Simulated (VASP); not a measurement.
# KMgF3 (Pm-3m) in VASP: notebook

The runs below take KMgF3 through single point, with LDA, PBE, PBEsol.

Everything below comes from runs of VASP 6.6.1. Logs are shortened: lines on timing, memory, paths and dates and some standing lists are left out, and cuts for length are marked.

## 1. The cell of the first run

The structure is cubic, space group Pm-3m (No. 221). Conventional cell: a = 3.908 Å, b = 3.908 Å, c = 3.908 Å, α = 90.00°, β = 90.00°, γ = 90.00°. Within 3.6 Å of K (site symmetry m-3m) lie 12 F at 2.76 Å and 8 Mg at 3.38 Å. Mg (site symmetry m-3m) has 6 F at 1.95 Å within 2.6 Å. F (site symmetry 4/mmm) has 2 Mg at 1.95 Å within 2.6 Å.

## 2. Single point, LDA

Contents of INCAR:

```
  PREC = Accurate
  ENCUT = 520
  EDIFF = 1E-6
  ISMEAR = -1
  SIGMA = 0.02
  LREAL = F
  LASPH = T
  NELM = 80
  ALGO = Normal
  ISIF = 2
  LWAVE = F
  LCHARG = F
  NBANDS = 24
```

Contents of KPOINTS:

```
regular mesh
0
Gamma
  6 6 6
```

Contents of POSCAR:

```
KMgF3
1.0
    3.9083472776      0.0000000000      0.0000000000
    0.0000000000      3.9083472776      0.0000000000
    0.0000000000      0.0000000000      3.9083472776
K Mg F
1 1 3
Direct
    0.5000000000      0.5000000000      0.5000000000
    0.0000000000      0.0000000000      0.0000000000
    0.5000000000      0.0000000000      0.0000000000
    0.0000000000      0.5000000000      0.0000000000
    0.0000000000      0.0000000000      0.5000000000
```

Potentials or basis: VASP PAW LDA potentials, release 64 (K_sv, Mg, F).

Run with:

```
$ cat potpaw_LDA.64/K_sv/POTCAR potpaw_LDA.64/Mg/POTCAR potpaw_LDA.64/F/POTCAR > POTCAR
$ mpirun -np 1 vasp_std > vasp.out
```

OUTCAR:

```text
PREC = Accurate
   ENCUT = 520
   EDIFF = 1E-6
   ISMEAR = -1
   LREAL = F
   LASPH = T
   NELM = 80
   ISIF = 2

 ion  position               nearest neighbor table
   1  0.500  0.500  0.500-   3 2.76   4 2.76   5 2.76   3 2.76   4 2.76   3 2.76   5 2.76   3 2.76
                             4 2.76   5 2.76   4 2.76   5 2.76   2 3.38   2 3.38   2 3.38   2 3.38
   2  0.000  0.000  0.000-   3 1.95   4 1.95   5 1.95   5 1.95   4 1.95   3 1.95   1 3.38   1 3.38
                             1 3.38   1 3.38   1 3.38   1 3.38   1 3.38   1 3.38
   3  0.500  0.000  0.000-   2 1.95   2 1.95   1 2.76   1 2.76   1 2.76   1 2.76
   4  0.000  0.500  0.000-   2 1.95   2 1.95   1 2.76   1 2.76   1 2.76   1 2.76
   5  0.000  0.000  0.500-   2 1.95   2 1.95   1 2.76   1 2.76   1 2.76   1 2.76

  LATTYP: Found a simple cubic cell.
 ALAT       =     3.9083472776

  Lattice vectors:

 A1 = (   3.9083472776,   0.0000000000,   0.0000000000)
 A2 = (   0.0000000000,   3.9083472776,   0.0000000000)
 A3 = (   0.0000000000,   0.0000000000,   3.9083472776)

Analysis of symmetry for initial positions (statically):
=====================================================================
 Subroutine PRICEL returns:
 Original cell was already a primitive cell.

 Routine SETGRP: Setting up the symmetry group for a
 simple cubic supercell.

 Subroutine GETGRP returns: Found 48 space group operations
 (whereof 48 operations were pure point group operations)
 out of a pool of 48 trial point group operations.

The static configuration has the point symmetry O_h .

Analysis of symmetry for dynamics (positions and initial velocities):
=====================================================================
 Subroutine PRICEL returns:
 Original cell was already a primitive cell.

 Routine SETGRP: Setting up the symmetry group for a
 simple cubic supercell.

 Subroutine GETGRP returns: Found 48 space group operations
 (whereof 48 operations were pure point group operations)
 out of a pool of 48 trial point group operations.

The dynamic configuration has the point symmetry O_h .

 Subroutine INISYM returns: Found 48 space group operations
 (whereof 48 operations are pure point group operations),
 and found     1 'primitive' translations

----------------------------------------------------------------------------------------

                                     Primitive cell

  volume of cell :      59.7007

  direct lattice vectors                    reciprocal lattice vectors
     3.908347278  0.000000000  0.000000000     0.255862627  0.000000000  0.000000000
     0.000000000  3.908347278  0.000000000     0.000000000  0.255862627  0.000000000
     0.000000000  0.000000000  3.908347278     0.000000000  0.000000000  0.255862627

  length of vectors
     3.908347278  3.908347278  3.908347278     0.255862627  0.255862627  0.255862627

  position of ions in fractional coordinates (direct lattice)
     0.500000000  0.500000000  0.500000000
     0.000000000  0.000000000  0.000000000
     0.500000000  0.000000000  0.000000000
     0.000000000  0.500000000  0.000000000
     0.000000000  0.000000000  0.500000000

  ion indices of the primitive-cell ions
   primitive index   ion index
                 1           1
                 2           2
                 3           3
                 4           4
                 5           5

----------------------------------------------------------------------------------------

 KPOINTS: regular mesh

Automatic generation of k-mesh.
 Grid dimensions read from file:
 generate k-points for:    6    6    6

 Generating k-lattice:

  Cartesian coordinates                     Fractional coordinates (reciprocal lattice)
     0.042643771  0.000000000  0.000000000     0.166666667  0.000000000  0.000000000
     0.000000000  0.042643771  0.000000000     0.000000000  0.166666667  0.000000000
     0.000000000  0.000000000  0.042643771     0.000000000  0.000000000  0.166666667

  Length of vectors
     0.042643771  0.042643771  0.042643771

  Shift w.r.t. Gamma in fractional coordinates (k-lattice)
     0.000000000  0.000000000  0.000000000

 Subroutine IBZKPT returns following result:
 ===========================================

 Found     20 irreducible k-points:

 Following reciprocal coordinates:
            Coordinates               Weight
  0.000000  0.000000  0.000000      1.000000
  0.166667  0.000000  0.000000      6.000000
  0.333333  0.000000  0.000000      6.000000
  0.500000  0.000000  0.000000      3.000000
  0.166667  0.166667  0.000000     12.000000
  0.333333  0.166667  0.000000     24.000000
[... 12 lines left out ...]
  0.500000  0.500000  0.333333      6.000000
  0.500000  0.500000  0.500000      1.000000
   k-points           NKPTS =     20   k-points in BZ     NKDIM =     20   number of bands    NBANDS=     24
   number of dos      NEDOS =    301   number of ions     NIONS =      5
   total plane-waves  NPLWV =  27000
   dimension x,y,z NGX =    30 NGY =   30 NGZ =   30
   dimension x,y,z NGXF=    60 NGYF=   60 NGZF=   60
   ions per type =               1   1   3
   NGX,Y,Z   is equivalent  to a cutoff of  12.76, 12.76, 12.76 a.u.
   NGXF,Y,Z  is equivalent  to a cutoff of  25.52, 25.52, 25.52 a.u.
 SYSTEM =  unknown system
   PREC   = accura    normal or accurate (medium, high low for compatibility)
   ISTART =      0    job   : 0-new  1-cont  2-samecut
   ICHARG =      2    charge: 1-file 2-atom 10-const
   ISPIN  =      1    spin polarized calculation?
   LNONCOLLINEAR =      F non collinear calculations
   LSORBIT =      F    spin-orbit coupling
   LASPH  =      T    aspherical Exc in radial PAW
   ENCUT  =  520.0 eV  38.22 Ry    6.18 a.u.   7.27  7.27  7.27*2*pi/ulx,y,z
   NELM   =     80;   NELMIN=  2; NELMDL= -5     # of ELM steps
   EDIFF  = 0.1E-05   stopping-criterion for ELM
   LREAL  =      F    real-space projection
   EDIFFG = 0.1E-04   stopping-criterion for IOM
   NSW    =      0    number of steps for IOM
   IBRION =     -1    ionic relax: 0-MD 1-quasi-New 2-CG
   NFREE  =      0    steps in history (QN), initial steepest desc. (CG)
   ISIF   =      2    stress and relaxation
   ISYM   =      2    0-nonsym 1-usesym 2-fastsym
   POTIM  = 0.5000    time-step for ionic-motion
   TEBEG  =    0.0;   TEEND  =   0.0 temperature during run
   PSTRESS=    0.0 pullay stress
   NELECT =      32.0000    total number of electrons
   NUPDOWN=      -1.0000    fix difference up-down
   EMIN   =  10.00;   EMAX   =-10.00  energy-range for DOS
   EFERMI =   0.00;   METHOD = LEGACY
   ISMEAR =    -1;   SIGMA  =   0.02  broadening in eV -4-tet -1-fermi 0-gaus
   EFERMI_NEDOS =   21; number of points for ismear=-14 and -15
   IALGO  =     38    algorithm
   IMIX   =      4    mixing-type and parameters
     AMIX     =   0.40;   BMIX     =  1.00
     AMIX_MAG =   1.60;   BMIX_MAG =  1.00
  volume/ion in A,a.u.               =      11.94        80.58
  Fermi-wavevector in a.u.,A,eV,Ry     =   1.329837  2.513027 24.061439  1.768466
  Thomas-Fermi vector in A             =   2.458969
   LORBIT       =      0    0 simple, 1 ext, 2 COOP (PROOUT), +10 PAW based schemes
   GGA     = CA    functional components
   LHFCALC =     F    Hartree Fock is set to
   AEXX    =    0.0000 exact exchange contribution
   IVDW    =     0    specifies the selected vdW correction
   LEPSILON=     F    determine dielectric tensor
   LRPA    =     F    only Hartree local field effects (RPA)
 non-spin polarized calculation
  energy-cutoff  :      520.00
  volume of cell :       59.70
 maximum number of plane-waves:      1640
 NGX is ok and might be reduce to    30

 number of electron      31.9999992 magnetization

 Free energy of the ion-electron system (eV)
  ---------------------------------------------------
  ext. energy  EPLUGINS =         0.00000000
  ---------------------------------------------------
  free energy    TOTEN  =       -27.13116213 eV

  energy without entropy =      -27.13116213  energy(sigma->0) =      -27.13116213

 E-fermi :  -1.2462     XC(G=0): -10.7073

 val. band max:       -1.6813180514   @ k =   0.5000   0.5000   0.5000
 cond. band min:       5.7356568425   @ k =   0.0000   0.0000   0.0000
 fundamental gap:      7.4169748939
 Fermi energy:        -1.2462145829

 k-point     1 :       0.0000    0.0000    0.0000
  band No.  band energies     occupation
      1     -26.7495      2.00000
      2     -21.5710      2.00000
      3     -20.7911      2.00000
      4     -20.7911      2.00000
      5     -10.5026      2.00000
      6     -10.5026      2.00000
[... 16 lines left out ...]
     23      12.5996      0.00000
     24      15.5518      0.00000

 k-point     2 :       0.1667    0.0000    0.0000
  band No.  band energies     occupation
      1     -26.7381      2.00000
      2     -21.5389      2.00000
      3     -20.8376      2.00000
      4     -20.7891      2.00000
      5     -10.4905      2.00000
      6     -10.4823      2.00000
[... 16 lines left out ...]
     23      12.6109      0.00000
     24      15.4632      0.00000

 k-point     3 :       0.3333    0.0000    0.0000
  band No.  band energies     occupation
      1     -26.7152      2.00000
      2     -21.4620      2.00000
      3     -20.9423      2.00000
      4     -20.7830      2.00000
      5     -10.4666      2.00000
      6     -10.4408      2.00000
[... 16 lines left out ...]
     23      12.5440      0.00000
     24      14.9996      0.00000
[... 406 lines left out ...]
 k-point    19 :       0.5000    0.5000    0.3333
  band No.  band energies     occupation
      1     -26.6573      2.00000
      2     -21.0287      2.00000
      3     -21.0186      2.00000
      4     -21.0186      2.00000
      5     -10.7160      2.00000
      6     -10.7160      2.00000
[... 16 lines left out ...]
     23      13.2760      0.00000
     24      13.2760      0.00000

 k-point    20 :       0.5000    0.5000    0.5000
  band No.  band energies     occupation
      1     -26.6522      2.00000
      2     -21.0115      2.00000
      3     -21.0115      2.00000
      4     -21.0115      2.00000
      5     -10.7581      2.00000
      6     -10.7581      2.00000
[... 16 lines left out ...]
     23      13.6508      0.00000
     24      13.6508      0.00000

------------------------ aborting loop because EDIFF is reached ----------------------------------------

  FORCE on cell =-STRESS in cart. coord.  units (eV):
  Direction    XX          YY          ZZ          XY          YZ          ZX
  --------------------------------------------------------------------------------------
  -------------------------------------------------------------------------------------
  Total       -0.3158382     -0.3158382     -0.3158382     -0.0000000     -0.0000000      0.0000000
  in kB       -8.4760956     -8.4760956     -8.4760956     -0.0000000     -0.0000000      0.0000000
  external PRESSURE =      -8.4760956 kB  Pullay stress =       0.0000000 kB

 VOLUME and BASIS-vectors are now :
 -----------------------------------------------------------------------------
  energy-cutoff  :      520.00
  volume of cell :       59.70
      direct lattice vectors                 reciprocal lattice vectors
     3.908347278  0.000000000  0.000000000     0.255862627  0.000000000  0.000000000
     0.000000000  3.908347278  0.000000000     0.000000000  0.255862627  0.000000000
     0.000000000  0.000000000  3.908347278     0.000000000  0.000000000  0.255862627

 POSITION                                       TOTAL-FORCE (eV/Angst)
 -----------------------------------------------------------------------------------
      1.95417      1.95417      1.95417         0.000000      0.000000      0.000000
      0.00000      0.00000      0.00000         0.000000      0.000000      0.000000
      1.95417      0.00000      0.00000         0.000000      0.000000      0.000000
      0.00000      1.95417      0.00000         0.000000      0.000000      0.000000
      0.00000      0.00000      1.95417         0.000000      0.000000      0.000000
 -----------------------------------------------------------------------------------
    total drift:                                0.000000     -0.000000      0.000000

  FREE ENERGIE OF THE ION-ELECTRON SYSTEM (eV)
  ---------------------------------------------------
  free  energy   TOTEN  =       -27.1311621326 eV

  energy  without entropy=      -27.1311621325  energy(sigma->0) =      -27.13116213
```

Run time: 21 s. Hardware: 1 thread of Intel Xeon Platinum 8259CL at 2.50GHz (Skylake/Cascade Lake), shared host; peak memory 0.16 GiB.

What came out:

| Item | Value |
| --- | --- |
| Free energy | -27.1312 eV |
| Pressure | -0.8 GPa |
| Band gap on the k mesh | 7.42 eV (least direct gap 7.74 eV) |

A k mesh can miss the band edges. As with any semilocal functional, this LDA gap is likely too small.

(Continued in part 2 of 3.)
